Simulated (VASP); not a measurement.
# Zr (P6_3/mmc) in VASP: single point with r2SCAN

Aim: the single point of Zr with r2SCAN.

Everything below comes from runs of VASP 6.6.1. Logs are shortened: lines on timing, memory, paths and dates and some standing lists are left out, and cuts for length are marked.

**1. The cell of the first run**

Symmetry: P6_3/mmc, No. 194, hexagonal system. The conventional cell has a = 3.246 Å, b = 3.246 Å, c = 5.149 Å, α = 90.00°, β = 90.00°, γ = 120.00°. Zr (site symmetry -6m2) has 12 Zr at 3.18 to 3.25 Å within 4.2 Å.

**2. Single point, r2SCAN**

Contents of POSCAR:

```
Zr
1.0
    3.2463515578      0.0000000000      0.0000000000
   -1.6231757789      2.8114229187      0.0000000000
    0.0000000000      0.0000000000      5.1494496714
Zr
2
Direct
    0.3333333333      0.6666666667      0.2500000000
    0.6666666667      0.3333333333      0.7500000000
```

Contents of INCAR.step1:

```
SYSTEM = Zr
PREC = Accurate
ENCUT = 550
ISMEAR = 0
SIGMA = 0.1
LREAL = .FALSE.
LASPH = .TRUE.
NELM = 120
NBANDS = 19
GGA = PE
ALGO = Normal
EDIFF = 1E-5
LWAVE = .TRUE.
LCHARG = .FALSE.
GGA_COMPAT = .FALSE.
```

Contents of INCAR.step2:

```
SYSTEM = Zr
PREC = Accurate
ENCUT = 550
EDIFF = 1E-6
ISMEAR = 0
SIGMA = 0.1
LREAL = .FALSE.
LASPH = .TRUE.
NELM = 120
ALGO = Normal
ISIF = 2
LWAVE = .FALSE.
LCHARG = .FALSE.
METAGGA = R2SCAN
LMIXTAU = .TRUE.
NBANDS = 19
ISTART = 1
GGA_COMPAT = .FALSE.
```

Contents of KPOINTS:

```
Automatic mesh
0
G
  15 15 8
  0 0 0
```

Potentials or basis: VASP PAW PBE potentials, release 64 (Zr_sv).

Launch:

```bash
cat potpaw_PBE.64/Zr_sv/POTCAR > POTCAR
cp INCAR.step1 INCAR
mpirun -np 1 vasp_std > vasp.out
cp INCAR.step2 INCAR
mpirun -np 1 vasp_std > vasp.out
```

OUTCAR:

```text
SYSTEM = Zr
   PREC = Accurate
   ENCUT = 550
   EDIFF = 1E-6
   ISMEAR = 0
   LREAL = .FALSE.
   LASPH = .TRUE.
   NELM = 120
   ISIF = 2
   METAGGA = R2SCAN
   ISTART = 1

 ion  position               nearest neighbor table
   1  0.333  0.667  0.250-   2 3.18   2 3.18   2 3.18   2 3.18   2 3.18   2 3.18
   2  0.667  0.333  0.750-   1 3.18   1 3.18   1 3.18   1 3.18   1 3.18   1 3.18

  LATTYP: Found a hexagonal cell.
 ALAT       =     3.2463515578
 C/A-ratio  =     1.5862267471

  Lattice vectors:

 A1 = (   3.2463515578,   0.0000000000,   0.0000000000)
 A2 = (  -1.6231757789,   2.8114229187,   0.0000000000)
 A3 = (   0.0000000000,   0.0000000000,   5.1494496714)

Analysis of symmetry for initial positions (statically):
=====================================================================
 Subroutine PRICEL returns:
 Original cell was already a primitive cell.

 Routine SETGRP: Setting up the symmetry group for a
 hexagonal supercell.

 Subroutine GETGRP returns: Found 24 space group operations
 (whereof 12 operations were pure point group operations)
 out of a pool of 24 trial point group operations.

The static configuration has the point symmetry D_3d.
 The point group associated with its full space group is D_6h.

Analysis of symmetry for dynamics (positions and initial velocities):
=====================================================================
 Subroutine PRICEL returns:
 Original cell was already a primitive cell.

 Routine SETGRP: Setting up the symmetry group for a
 hexagonal supercell.

 Subroutine GETGRP returns: Found 24 space group operations
 (whereof 12 operations were pure point group operations)
 out of a pool of 24 trial point group operations.

The dynamic configuration has the point symmetry D_3d.
 The point group associated with its full space group is D_6h.

 Subroutine INISYM returns: Found 24 space group operations
 (whereof 12 operations are pure point group operations),
 and found     1 'primitive' translations

----------------------------------------------------------------------------------------

                                     Primitive cell

  volume of cell :      46.9983

  direct lattice vectors                    reciprocal lattice vectors
     3.246351558  0.000000000  0.000000000     0.308038111  0.177845886  0.000000000
    -1.623175779  2.811422919  0.000000000     0.000000000  0.355691772  0.000000000
     0.000000000  0.000000000  5.149449671     0.000000000  0.000000000  0.194195509

  length of vectors
[... 81 lines left out ...]
   NELM   =    120;   NELMIN=  2; NELMDL=  0     # of ELM steps
   EDIFF  = 0.1E-05   stopping-criterion for ELM
   LREAL  =      F    real-space projection
   EDIFFG = 0.1E-04   stopping-criterion for IOM
   NSW    =      0    number of steps for IOM
   IBRION =     -1    ionic relax: 0-MD 1-quasi-New 2-CG
   NFREE  =      0    steps in history (QN), initial steepest desc. (CG)
   ISIF   =      2    stress and relaxation
   ISYM   =      2    0-nonsym 1-usesym 2-fastsym
   POTIM  = 0.5000    time-step for ionic-motion
   TEBEG  =    0.0;   TEEND  =   0.0 temperature during run
   PSTRESS=    0.0 pullay stress
   NELECT =      24.0000    total number of electrons
   NUPDOWN=      -1.0000    fix difference up-down
   EMIN   =  10.00;   EMAX   =-10.00  energy-range for DOS
   EFERMI =   0.00;   METHOD = LEGACY
   ISMEAR =     0;   SIGMA  =   0.10  broadening in eV -4-tet -1-fermi 0-gaus
   EFERMI_NEDOS =   21; number of points for ismear=-14 and -15
   IALGO  =     38    algorithm
   IMIX   =      4    mixing-type and parameters
     AMIX     =   0.40;   BMIX     =  1.00
     AMIX_MAG =   1.60;   BMIX_MAG =  1.00
  volume/ion in A,a.u.               =      23.50       158.58
  Fermi-wavevector in a.u.,A,eV,Ry     =   1.308532  2.472767 23.296662  1.712256
  Thomas-Fermi vector in A             =   2.439193
   LORBIT       =      0    0 simple, 1 ext, 2 COOP (PROOUT), +10 PAW based schemes
   METAGGA = R2SCAN    functional components
   LHFCALC =     F    Hartree Fock is set to
   AEXX    =    0.0000 exact exchange contribution
   IVDW    =     0    specifies the selected vdW correction
   LEPSILON=     F    determine dielectric tensor
   LRPA    =     F    only Hartree local field effects (RPA)
 non-spin polarized calculation
 Gauss-broadening in eV      SIGMA  =   0.10
  energy-cutoff  :      550.00
  volume of cell :       47.00
 maximum number of plane-waves:      1412
 NGX is ok and might be reduce to    28

 number of electron      24.0000000 magnetization

 Free energy of the ion-electron system (eV)
  ---------------------------------------------------
  ext. energy  EPLUGINS =         0.00000000
  ---------------------------------------------------
  free energy    TOTEN  =       -45.50420004 eV

  energy without entropy =      -45.49648031  energy(sigma->0) =      -45.50034018

 E-fermi :   8.9573     XC(G=0): -11.9028

 val. band max:        8.9488252199   @ k =   0.3333   0.2000   0.5000
 cond. band min:       8.9682559799   @ k =   0.2667   0.2000   0.3750
 fundamental gap:      0.0194307600
 Fermi energy:         8.9573288064

 k-point     1 :       0.0000    0.0000    0.0000
  band No.  band energies     occupation
      1     -41.6385      2.00000
      2     -41.4755      2.00000
      3     -19.4880      2.00000
      4     -18.5900      2.00000
      5     -18.5900      2.00000
      6     -18.4520      2.00000
[... 505 lines left out ...]
      6     -18.9298      2.00000
[... 11 lines left out ...]
     18      14.0837      0.00000
     19      15.5569      0.00000

 [... further k-points ...]

------------------------ aborting loop because EDIFF is reached ----------------------------------------

  FORCE on cell =-STRESS in cart. coord.  units (eV):
  Direction    XX          YY          ZZ          XY          YZ          ZX
  --------------------------------------------------------------------------------------
  -------------------------------------------------------------------------------------
  Total       -0.0012171     -0.0012171     -0.0142594     -0.0000000     -0.0000000      0.0000000
  in kB       -0.0414907     -0.0414907     -0.4861055     -0.0000000     -0.0000000      0.0000000
  external PRESSURE =      -0.1896956 kB  Pullay stress =       0.0000000 kB

 VOLUME and BASIS-vectors are now :
 -----------------------------------------------------------------------------
  energy-cutoff  :      550.00
  volume of cell :       47.00
      direct lattice vectors                 reciprocal lattice vectors
     3.246351558  0.000000000  0.000000000     0.308038111  0.177845886  0.000000000
    -1.623175779  2.811422919  0.000000000     0.000000000  0.355691772  0.000000000
     0.000000000  0.000000000  5.149449671     0.000000000  0.000000000  0.194195509

 POSITION                                       TOTAL-FORCE (eV/Angst)
 -----------------------------------------------------------------------------------
     -0.00000      1.87428      1.28736         0.000000      0.000000      0.000000
      1.62318      0.93714      3.86209        -0.000000     -0.000000      0.000000
 -----------------------------------------------------------------------------------
    total drift:                               -0.000000      0.000000     -0.000000

  FREE ENERGIE OF THE ION-ELECTRON SYSTEM (eV)
  ---------------------------------------------------
  free  energy   TOTEN  =       -45.5042000449 eV

  energy  without entropy=      -45.4964803057  energy(sigma->0) =      -45.50034018
```

OSZICAR.step1:

```text
N       E                     dE             d eps       ncg     rms          rms(c)
DAV:   1     0.223273167276E+03    0.22327E+03   -0.13662E+04  5130   0.131E+03
DAV:   2    -0.105842616655E+01   -0.22433E+03   -0.22000E+03  5920   0.375E+02
DAV:   3    -0.173229959848E+02   -0.16265E+02   -0.16116E+02  9228   0.734E+01
DAV:   4    -0.177565363768E+02   -0.43354E+00   -0.43277E+00  6036   0.124E+01
DAV:   5    -0.177699819447E+02   -0.13446E-01   -0.13443E-01  7563   0.151E+00    0.141E+01
DAV:   6    -0.171589626415E+02    0.61102E+00   -0.95298E-01  5561   0.735E+00    0.551E+00
DAV:   7    -0.170388057809E+02    0.12016E+00   -0.60155E-01  7074   0.512E+00    0.112E+00
DAV:   8    -0.170449108778E+02   -0.61051E-02   -0.41326E-02  6769   0.148E+00    0.249E-01
DAV:   9    -0.170450399889E+02   -0.12911E-03   -0.15213E-03  6588   0.344E-01    0.329E-02
DAV:  10    -0.170449941922E+02    0.45797E-04   -0.38539E-05  5839   0.369E-02    0.236E-02
DAV:  11    -0.170449941195E+02    0.72685E-07   -0.92811E-06  3202   0.347E-02
   1 F= -.17044994E+02 E0= -.17040092E+02  d E =-.980405E-02
```

It took 5.2 min on 1 thread of Intel Xeon (Emerald Rapids), shared host; peak memory 0.25 GiB.

What came out:

```yaml
Free_energy: -45.5042 eV
Pressure: 0.0 GPa
Band_gap_on_the_k_mesh: zero (bands 12 and 13 overlap by 1.27 eV)
```

Levels at points of the mesh, in eV from the Fermi level:
```csv
k point,band 10,band 11,band 12,band 13,band 14,band 15
"(0.00, 0.00, 0.00)",-3.19,0.95,0.95,1.01,1.15,1.70
"(0.00, 0.00, 0.50)",-4.22,0.02,0.02,0.86,0.86,0.86
```

Caveat: the PAW data sets were made with another functional, which shifts forces and pressure a little.
